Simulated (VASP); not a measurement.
Wanted: the native input for a VASP 6.6.1 run.

```yaml
Task: relaxation of cell and atoms
Functional: PBE
Potentials_or_basis: VASP PAW PBE potentials, release 64 (Si, B)
Cutoff: 500 eV
k_mesh: 6 × 6 × 6
Occupations: gaussian, width 0.2 eV
Spin: no spin polarisation
Dipole_correction: no
Further_INCAR_settings: ALGO = Normal; EDIFF = 1e-07; IBRION = 2; EDIFFG = -0.08; NSW = 36; ISIF = 3
```

The structure of Si4B lies in POSCAR:

```
Si4B
1.0
   -1.9185348900      1.9185348900      4.7112115600
    1.9185348900     -1.9185348900      4.7112115600
    1.9185348900      1.9185348900     -4.7112115600
Si B
4 1
Direct
    0.2500000000      0.7500000000      0.5000000000
    0.7500000000      0.2500000000      0.5000000000
    0.3847291800      0.3847291800      0.0000000000
    0.6152708200      0.6152708200      0.0000000000
    0.0000000000      0.0000000000      0.0000000000
```

The cell was generated, and may not be a known phase.

One way to write it, as run:

INCAR

```
SYSTEM = Si4B
PREC = Accurate
ENCUT = 500
EDIFF = 1E-7
ISMEAR = 0
SIGMA = 0.2
LREAL = .FALSE.
LASPH = .TRUE.
NELM = 120
ALGO = Normal
ISIF = 3
LWAVE = .FALSE.
LCHARG = .FALSE.
GGA = PE
IBRION = 2
NSW = 36
EDIFFG = -0.08
GGA_COMPAT = .FALSE.
NELMIN = 4
```

KPOINTS

```
regular mesh
0
G
  6 6 6
  0 0 0
```

Potentials or basis: VASP PAW PBE potentials, release 64 (Si, B).

Command:

```bash
$ cat potpaw_PBE.64/Si/POTCAR potpaw_PBE.64/B/POTCAR > POTCAR
$ mpirun -np 1 vasp_std > vasp.out
```

It gave:

```
Relaxed volume                        : 16.65 Å³/atom
Relaxed cell                          : a = 5.313 Å, b = 5.313 Å, c = 5.313 Å, α = 131.13°, β = 131.13°, γ = 71.60°
Space group after relaxing (to 0.1 Å) : I4/mmm (No. 139)
Energy gained by relaxing             : 167.1 meV/atom
Ionic steps                           : 11
Pressure after relaxing               : -0.2 GPa
Largest force after relaxing          : 0.013 eV/Å
Band gap on the k mesh                : zero (an odd number of electrons rules out a gap without spin polarisation)
```

Caveat: the volume moved by over 15 % at a fixed basis, so the end points are rough; an odd number of electrons without spin polarisation forces a metal; a magnetic or distorted state may lie lower.

Run time: 4.5 min on 1 thread of Intel Xeon 8481C (shared host), peak memory 0.24 GiB.
